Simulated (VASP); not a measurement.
# Cr (Fd-3m) in VASP: a series of runs

Runs on Cr. Level: r2SCAN. Tasks: single point.

Program: VASP 6.6.1. These are calculated values, not measurements. Logs are shortened: lines on timing, memory, paths and dates and some standing lists are left out, and cuts for length are marked.

**1. The cell of the first run**

The structure is cubic, space group Fd-3m (No. 227). Conventional cell: a = 5.045 Å, b = 5.045 Å, c = 5.045 Å, α = 90.00°, β = 90.00°, γ = 90.00°. Within 2.9 Å of Cr (site symmetry -43m) lie 4 Cr at 2.18 Å.

This isn't the form of Cr at room conditions, which is bcc.

**2. Single point, r2SCAN (16.05 Å³/atom)**

File POSCAR:

```
Cr
1.0
    0.0000000000      2.5227133963      2.5227133963
    2.5227133963      0.0000000000      2.5227133963
    2.5227133963      2.5227133963      0.0000000000
Cr
2
Direct
    0.1250000000      0.1250000000      0.1250000000
    0.8750000000      0.8750000000      0.8750000000
```

File INCAR.step1:

```
  ALGO = Normal
  EDIFF = 1E-5
  ENCUT = 550
  GGA = PE
  GGA_COMPAT = False
  ISMEAR = -1
  LASPH = True
  LCHARG = False
  LREAL = False
  LWAVE = True
  NBANDS = 19
  NELM = 120
  PREC = Accurate
  SIGMA = 0.1
```

File INCAR.step2:

```
  ALGO = Normal
  EDIFF = 1E-6
  ENCUT = 550
  GGA_COMPAT = False
  ISIF = 2
  ISMEAR = -1
  ISTART = 1
  LASPH = True
  LCHARG = False
  LMIXTAU = True
  LREAL = False
  LWAVE = False
  METAGGA = R2SCAN
  NBANDS = 19
  NELM = 120
  PREC = Accurate
  SIGMA = 0.1
```

File KPOINTS:

```
k-points
0
Gamma
  12 12 12
```

Potentials or basis: VASP PAW PBE potentials, release 64 (Cr_pv).

Started as:

```
$ cat potpaw_PBE.64/Cr_pv/POTCAR > POTCAR
$ cp INCAR.step1 INCAR
$ mpirun -np 1 vasp_std > vasp.out
$ cp INCAR.step2 INCAR
$ mpirun -np 1 vasp_std > vasp.out
```

OUTCAR:

```text
EDIFF = 1E-6
   ENCUT = 550
   ISIF = 2
   ISMEAR = -1
   ISTART = 1
   LASPH = True
   LREAL = False
   METAGGA = R2SCAN
   NELM = 120
   PREC = Accurate

 ion  position               nearest neighbor table
   1  0.125  0.125  0.125-   2 2.18   2 2.18   2 2.18   2 2.18
   2  0.875  0.875  0.875-   1 2.18   1 2.18   1 2.18   1 2.18

  LATTYP: Found a face centered cubic cell.
 ALAT       =     5.0454267926

  Lattice vectors:

 A1 = (   0.0000000000,   2.5227133963,   2.5227133963)
 A2 = (   2.5227133963,   0.0000000000,   2.5227133963)
 A3 = (   2.5227133963,   2.5227133963,   0.0000000000)

Analysis of symmetry for initial positions (statically):
=====================================================================
 Subroutine PRICEL returns:
 Original cell was already a primitive cell.

 Routine SETGRP: Setting up the symmetry group for a
 face centered cubic supercell.

 Subroutine GETGRP returns: Found 48 space group operations
 (whereof 12 operations were pure point group operations)
 out of a pool of 48 trial point group operations.

The static configuration has the point symmetry D_3d.
 The point group associated with its full space group is O_h .

Analysis of symmetry for dynamics (positions and initial velocities):
=====================================================================
 Subroutine PRICEL returns:
 Original cell was already a primitive cell.

 Routine SETGRP: Setting up the symmetry group for a
 face centered cubic supercell.

 Subroutine GETGRP returns: Found 48 space group operations
 (whereof 12 operations were pure point group operations)
 out of a pool of 48 trial point group operations.

The dynamic configuration has the point symmetry D_3d.
 The point group associated with its full space group is O_h .

 Subroutine INISYM returns: Found 48 space group operations
 (whereof 12 operations are pure point group operations),
 and found     1 'primitive' translations

----------------------------------------------------------------------------------------

                                     Primitive cell

  volume of cell :      32.1095

  direct lattice vectors                    reciprocal lattice vectors
     0.000000000  2.522713396  2.522713396    -0.198199288  0.198199288  0.198199288
     2.522713396  0.000000000  2.522713396     0.198199288 -0.198199288  0.198199288
[... 74 lines left out ...]
   NGXF,Y,Z  is equivalent  to a cutoff of  26.09, 26.09, 26.09 a.u.
 SYSTEM =  unknown system
   PREC   = accura    normal or accurate (medium, high low for compatibility)
   ISTART =      1    job   : 0-new  1-cont  2-samecut
   ICHARG =      0    charge: 1-file 2-atom 10-const
   ISPIN  =      1    spin polarized calculation?
   LNONCOLLINEAR =      F non collinear calculations
   LSORBIT =      F    spin-orbit coupling
   LASPH  =      T    aspherical Exc in radial PAW
   ENCUT  =  550.0 eV  40.42 Ry    6.36 a.u.   6.82  6.82  6.82*2*pi/ulx,y,z
   NELM   =    120;   NELMIN=  2; NELMDL=  0     # of ELM steps
   EDIFF  = 0.1E-05   stopping-criterion for ELM
   LREAL  =      F    real-space projection
   EDIFFG = 0.1E-04   stopping-criterion for IOM
   NSW    =      0    number of steps for IOM
   IBRION =     -1    ionic relax: 0-MD 1-quasi-New 2-CG
   NFREE  =      0    steps in history (QN), initial steepest desc. (CG)
   ISIF   =      2    stress and relaxation
   ISYM   =      2    0-nonsym 1-usesym 2-fastsym
   POTIM  = 0.5000    time-step for ionic-motion
   TEBEG  =    0.0;   TEEND  =   0.0 temperature during run
   PSTRESS=    0.0 pullay stress
   NELECT =      24.0000    total number of electrons
   NUPDOWN=      -1.0000    fix difference up-down
   EMIN   =  10.00;   EMAX   =-10.00  energy-range for DOS
   EFERMI =   0.00;   METHOD = LEGACY
   ISMEAR =    -1;   SIGMA  =   0.10  broadening in eV -4-tet -1-fermi 0-gaus
   EFERMI_NEDOS =   21; number of points for ismear=-14 and -15
   IALGO  =     38    algorithm
   IMIX   =      4    mixing-type and parameters
     AMIX     =   0.40;   BMIX     =  1.00
     AMIX_MAG =   1.60;   BMIX_MAG =  1.00
  volume/ion in A,a.u.               =      16.05       108.34
  Fermi-wavevector in a.u.,A,eV,Ry     =   1.485710  2.807584 30.032599  2.207334
  Thomas-Fermi vector in A             =   2.599087
   LORBIT       =      0    0 simple, 1 ext, 2 COOP (PROOUT), +10 PAW based schemes
   METAGGA = R2SCAN    functional components
   LHFCALC =     F    Hartree Fock is set to
   AEXX    =    0.0000 exact exchange contribution
   IVDW    =     0    specifies the selected vdW correction
   LEPSILON=     F    determine dielectric tensor
   LRPA    =     F    only Hartree local field effects (RPA)
 non-spin polarized calculation
  energy-cutoff  :      550.00
  volume of cell :       32.11
 maximum number of plane-waves:       960
   NGX = 13   NGY = 13   NGZ = 13

 number of electron      24.0000020 magnetization

 Free energy of the ion-electron system (eV)
  ---------------------------------------------------
  ext. energy  EPLUGINS =         0.00000000
  ---------------------------------------------------
  free energy    TOTEN  =       -24.97786673 eV

  energy without entropy =      -24.85268099  energy(sigma->0) =      -24.91527386

 E-fermi :   6.5347     XC(G=0): -12.3593

 val. band max:        6.5258634491   @ k =  -0.4167   0.4167   0.0000
 cond. band min:       6.5385879856   @ k =  -0.1667   0.2500   0.0833
 fundamental gap:      0.0127245365
 Fermi energy:         6.5347039477

 k-point     1 :       0.0000    0.0000    0.0000
  band No.  band energies     occupation
      1     -37.7318      2.00000
      2     -37.7318      2.00000
      3     -37.7318      2.00000
      4     -36.8174      2.00000
      5     -36.8174      2.00000
      6     -36.8173      2.00000
[... 505 lines left out ...]
      6     -36.6307      2.00000
[... 11 lines left out ...]
     18      10.7648      0.00000
     19      11.1018      0.00000

 [... further k-points ...]
[... 5 lines left out ...]
  --------------------------------------------------------------------------------------
  -------------------------------------------------------------------------------------
  Total        0.2530421      0.2530421      0.2530421     -0.0000000     -0.0000000      0.0000000
  in kB       12.6261100     12.6261100     12.6261100     -0.0000000     -0.0000000      0.0000000
  external PRESSURE =      12.6261100 kB  Pullay stress =       0.0000000 kB

 VOLUME and BASIS-vectors are now :
 -----------------------------------------------------------------------------
  energy-cutoff  :      550.00
  volume of cell :       32.11
      direct lattice vectors                 reciprocal lattice vectors
     0.000000000  2.522713396  2.522713396    -0.198199288  0.198199288  0.198199288
     2.522713396  0.000000000  2.522713396     0.198199288 -0.198199288  0.198199288
     2.522713396  2.522713396  0.000000000     0.198199288  0.198199288 -0.198199288

 POSITION                                       TOTAL-FORCE (eV/Angst)
 -----------------------------------------------------------------------------------
      0.63068      0.63068      0.63068         0.000000      0.000000      0.000000
      4.41475      4.41475      4.41475        -0.000000     -0.000000     -0.000000
 -----------------------------------------------------------------------------------
    total drift:                                0.000000     -0.000000     -0.000000

  FREE ENERGIE OF THE ION-ELECTRON SYSTEM (eV)
  ---------------------------------------------------
  free  energy   TOTEN  =       -24.9778667347 eV

  energy  without entropy=      -24.8526809950  energy(sigma->0) =      -24.91527386
```

OUTCAR.step1:

```text
EDIFF = 1E-5
   ENCUT = 550
   GGA = PE
   ISMEAR = -1
   LASPH = True
[... 750 lines left out ...]
      0.63068      0.63068      0.63068         0.000000     -0.000000     -0.000000
      4.41475      4.41475      4.41475        -0.000000      0.000000      0.000000
 -----------------------------------------------------------------------------------
    total drift:                                0.000000     -0.000000     -0.000000

  FREE ENERGIE OF THE ION-ELECTRON SYSTEM (eV)
  ---------------------------------------------------
  free  energy   TOTEN  =       -14.7731349029 eV

  energy  without entropy=      -14.6425022921  energy(sigma->0) =      -14.70781860
```

OSZICAR.step1:

```text
N       E                     dE             d eps       ncg     rms          rms(c)
DAV:   1     0.256201976143E+03    0.25620E+03   -0.15104E+04  2736   0.155E+03
DAV:   2    -0.752031154408E+01   -0.26372E+03   -0.25796E+03  2745   0.437E+02
DAV:   3    -0.156046973853E+02   -0.80844E+01   -0.79555E+01  2990   0.938E+01
DAV:   4    -0.157180871934E+02   -0.11339E+00   -0.11320E+00  3354   0.102E+01
DAV:   5    -0.157210227382E+02   -0.29355E-02   -0.29349E-02  3287   0.163E+00    0.107E+01
DAV:   6    -0.148138601771E+02    0.90716E+00   -0.62851E+00  2954   0.256E+01    0.200E+00
DAV:   7    -0.147758552726E+02    0.38005E-01   -0.24528E-01  2898   0.539E+00    0.147E+00
DAV:   8    -0.147730869588E+02    0.27683E-02   -0.11061E-02  3316   0.123E+00    0.123E-01
DAV:   9    -0.147731386325E+02   -0.51674E-04   -0.93298E-04  3718   0.311E-01    0.997E-02
DAV:  10    -0.147731349029E+02    0.37295E-05   -0.28879E-05  2662   0.426E-02
   1 F= -.14773135E+02 E0= -.14707819E+02  d E =-.130633E+00
```

Run time: 2.9 min. Hardware: 1 thread of Intel Xeon Platinum 8375C at 2.90GHz (Ice Lake), shared host; peak memory 0.18 GiB.

What came out:

- Free energy: -24.9779 eV
- Pressure: 1.3 GPa
- Band gap on the k mesh: zero (bands 12 and 13 overlap by 0.61 eV)

Levels at points of the mesh, in eV from the Fermi level:
| k point | band 8 | band 9 | band 10 | band 11 | band 12 | band 13 | band 14 | band 15 | band 16 | band 17 |
| --- | --- | --- | --- | --- | --- | --- | --- | --- | --- | --- |
| (0.00, 0.00, 0.00) | -1.52 | -1.52 | -1.20 | -1.20 | -1.20 | 1.20 | 1.20 | 1.20 | 3.54 | 3.54 |
| (0.50, 0.00, 0.00) | -2.09 | -1.45 | -1.45 | -1.20 | -1.20 | -0.11 | 2.09 | 2.09 | 3.03 | 3.03 |
| (0.50, 0.50, 0.00) | -2.76 | -1.11 | -1.11 | -0.11 | -0.11 | 0.96 | 0.96 | 3.24 | 3.24 | 4.35 |

Caveat: the PAW data sets were made with another functional, which shifts forces and pressure a little; the run has no spin polarisation. Spin polarisation is off, so any magnetic state and its effect on volume and gap are missing.

**3. Single point, r2SCAN (16.70 Å³/atom)**

This run uses another cell than the first one, of 16.70 Å³/atom.

File POSCAR:

```
Cr
1.0
    0.0000000000      2.5559108006      2.5559108006
    2.5559108006      0.0000000000      2.5559108006
    2.5559108006      2.5559108006      0.0000000000
Cr
2
Direct
    0.1250000000      0.1250000000      0.1250000000
    0.8750000000      0.8750000000      0.8750000000
```

File INCAR.step1:

```
ALGO = Normal
EDIFF = 1E-5
ENCUT = 550
GGA = PE
GGA_COMPAT = False
ISMEAR = -1
LASPH = True
LCHARG = False
LREAL = False
LWAVE = True
NBANDS = 19
NELM = 120
PREC = Accurate
SIGMA = 0.1
```

File INCAR.step2:

```
ALGO = Normal
EDIFF = 1E-6
ENCUT = 550
GGA_COMPAT = False
ISIF = 2
ISMEAR = -1
ISTART = 1
LASPH = True
LCHARG = True
LELF = True
LMIXTAU = True
LREAL = False
LVHAR = True
LWAVE = False
METAGGA = R2SCAN
NBANDS = 19
NELM = 120
PREC = Accurate
SIGMA = 0.1
```

KPOINTS is that of step 2.

Potentials or basis: VASP PAW PBE potentials, release 64 (Cr_pv).

Started as:

```
$ cat potpaw_PBE.64/Cr_pv/POTCAR > POTCAR
$ cp INCAR.step1 INCAR
$ mpirun -np 1 vasp_std > vasp.out
$ cp INCAR.step2 INCAR
$ mpirun -np 1 vasp_std > vasp.out
```

Run time: 3.4 min. Hardware: 1 thread of Intel Xeon Platinum 8375C at 2.90GHz (Ice Lake), shared host; peak memory 0.18 GiB.

It converged, with:

```
Free energy            : -24.9716 eV
Pressure               : -2.8 GPa
Band gap on the k mesh : zero (bands 12 and 13 overlap by 0.59 eV)
```

Levels at points of the mesh, in eV from the Fermi level:
```csv
k point,band 8,band 9,band 10,band 11,band 12,band 13,band 14,band 15,band 16,band 17
"(0.00, 0.00, 0.00)",-1.39,-1.39,-1.14,-1.14,-1.14,1.17,1.17,1.17,3.41,3.41
"(0.50, 0.00, 0.00)",-1.93,-1.33,-1.33,-1.13,-1.13,-0.15,2.02,2.02,2.91,2.91
"(0.50, 0.50, 0.00)",-2.57,-1.04,-1.04,-0.19,-0.19,0.97,0.97,3.11,3.11,4.21
```

Caveat: the PAW data sets were made with another functional, which shifts forces and pressure a little; the run has no spin polarisation.

**4. Single point, r2SCAN (17.34 Å³/atom)**

This run uses another cell than the first one, of 17.34 Å³/atom.

File POSCAR:

```
Cr
1.0
    0.0000000000      2.5882675368      2.5882675368
    2.5882675368      0.0000000000      2.5882675368
    2.5882675368      2.5882675368      0.0000000000
Cr
2
Direct
    0.1250000000      0.1250000000      0.1250000000
    0.8750000000      0.8750000000      0.8750000000
```

File INCAR.step1:

```
ALGO = Normal
EDIFF = 1E-5
ENCUT = 550
GGA = PE
GGA_COMPAT = F
ISMEAR = -1
LASPH = T
LCHARG = F
LREAL = F
LWAVE = T
NBANDS = 19
NELM = 120
PREC = Accurate
SIGMA = 0.1
```

File INCAR.step2:

```
ALGO = Normal
EDIFF = 1E-6
ENCUT = 550
GGA_COMPAT = F
ISIF = 2
ISMEAR = -1
ISTART = 1
LASPH = T
LCHARG = F
LMIXTAU = T
LREAL = F
LWAVE = F
METAGGA = R2SCAN
NBANDS = 19
NELM = 120
PREC = Accurate
SIGMA = 0.1
```

KPOINTS is that of step 3.

Started as:

```
$ cat potpaw_PBE.64/Cr_pv/POTCAR > POTCAR
$ cp INCAR.step1 INCAR
$ mpirun -np 1 vasp_std > vasp.out
$ cp INCAR.step2 INCAR
$ mpirun -np 1 vasp_std > vasp.out
```

Wall time 3.1 min (1 thread of Intel Xeon Platinum 8375C at 2.90GHz (Ice Lake), shared host); peak memory 0.18 GiB.

The run converged. Its results:

```yaml
Free_energy: -24.9355 eV
Pressure: -6.2 GPa
Band_gap_on_the_k_mesh: zero (bands 12 and 13 overlap by 0.61 eV)
```

Levels at points of the mesh, in eV from the Fermi level:
```
           k point  band 10  band 11  band 12  band 13  band 14  band 15
(0.00, 0.00, 0.00)    -1.09    -1.09    -1.09     1.14     1.14     1.14
(0.50, 0.00, 0.00)    -1.22    -1.06    -1.06    -0.18     1.96     1.96
(0.50, 0.50, 0.00)    -0.98    -0.26    -0.26     0.97     0.97     2.99
```

Caveat: the cell stands under tension; the PAW data sets were made with another functional, which shifts forces and pressure a little; the run has no spin polarisation.

**5. Overview**

| cell | gap on the mesh (eV) | pressure (GPa) |
| --- | --- | --- |
| a = 3.568 Å, angles 60.0°, 2 atoms | none | 1.3 |
| a = 3.615 Å, angles 60.0°, 2 atoms | none | -2.8 |
| a = 3.660 Å, angles 60.0°, 2 atoms | none | -6.2 |

Alike in all rows: task single point; level r2SCAN; potentials or basis VASP PAW PBE potentials, release 64 (Cr_pv); no spin polarisation; k mesh 12 × 12 × 12; cutoff (eV) 550; smearing fermi-dirac 0.1 eV.

Caveats: the PAW data sets were made with another functional, which shifts forces and pressure a little; the run has no spin polarisation; the cell stands under tension (at least some runs).

Total energies depend on the potentials used, so only differences within one code and one set of settings carry meaning.
